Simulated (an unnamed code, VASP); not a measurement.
**GaN in VASP and in the unnamed code**

```
Ga N
1.0
     0.00000    2.22760    2.22760
     2.22760    0.00000    2.22760
     2.22760    2.22760    0.00000
Ga N
1 1
Direct
  0.00000 0.00000 0.00000
  0.25000 0.25000 0.25000
```

Alike in both runs: functional LDA; k mesh 10 × 10 × 10; occupations gaussian, width 0.02 eV; no spin polarisation.

The unnamed code relaxed the structure, and its values are those at the end. VASP's run is a single point on that final structure, the one shown.

|  | VASP | unnamed code |
| --- | --- | --- |
| version | VASP 6.6.1 | unnamed code |
| potentials or method | VASP PAW LDA potentials, release 64 (Ga_d, N), cutoff 600 eV | scalar-relativistic, plane waves, PAW |
| valence electrons in the cell | 18 | 18 |

The unnamed code gave:

* gap on the k mesh at the Fermi level (eV): 1.96
* least direct gap on the mesh (eV): 1.96
* pressure (GPa): 0.0

Estimate VASP's values.

gap on the k mesh at the Fermi level (eV): 1.97; least direct gap on the mesh (eV): 1.97; pressure (GPa): 1.0.

LDA's correlation is that of Perdew and Zunger in VASP and of Perdew and Wang (1992) in the unnamed code.

How long it took:

- unnamed code: 3.1 s of wall time on 4 threads of an Intel Xeon Platinum 8488C (Sapphire Rapids), started by `dft run input.yaml --threads 4 --pin off --max-ram 10240MiB --backend cpu --events-out ev --progress --plain --runs-dir out`.

Each run was timed once on a host shared with other jobs, which can slow it. The unnamed code's time covers its whole relaxation, of 7 steps. The unnamed code was a development build.
